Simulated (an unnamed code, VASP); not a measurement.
# Sr: VASP beside the unnamed code

```
CELL_PARAMETERS angstrom
-2.49335 2.49335 2.29388
2.49335 -2.49335 2.29388
2.49335 2.49335 -2.29388
ATOMIC_POSITIONS crystal
Sr 0.00000 0.00000 0.00000
```

Alike in both runs: task single point; functional r2SCAN; k mesh 16 × 16 × 16; occupations gaussian, width 0.15 eV; no spin polarisation.

```csv
,VASP,unnamed code
version,VASP 6.6.1,unnamed code
potentials or method,"VASP PAW PBE potentials, release 64 (Sr_sv)","scalar-relativistic, plane waves, PAW"
plane-wave cutoff (eV),520,500
valence electrons in the cell,10,10
```

```tsv
	VASP	unnamed code	unnamed code less VASP
gap on the k mesh at the Fermi level (eV)	none	none	-
pressure (GPa)	-0.2	-0.2	-0.01
traceless stress, the component that is largest in VASP (GPa)	0.14	0.14	-0.005
```

VASP's potentials were made for PBE, not for r2SCAN. A gap of «none» marks a metal or a gap that the smearing closes.

Cost of the runs:

|  | VASP | unnamed code |
| --- | --- | --- |
| wall time | not given | 26 s |
| run on | 1 core | 1 thread |
| processor | Intel Xeon Platinum 8259CL (Skylake/Cascade Lake) | Arm Neoverse V1 |
| launch command | `mpirun -np 1 vasp_std > vasp.out` | `dft run input.yaml --threads 1 --pin off --max-ram 2560MiB --backend cpu --events-out ev --progress --plain --runs-dir out` |

Each run was timed once on a host shared with other jobs, which can slow it. A run may also have computed things that aren't shown. The unnamed code was a development build.
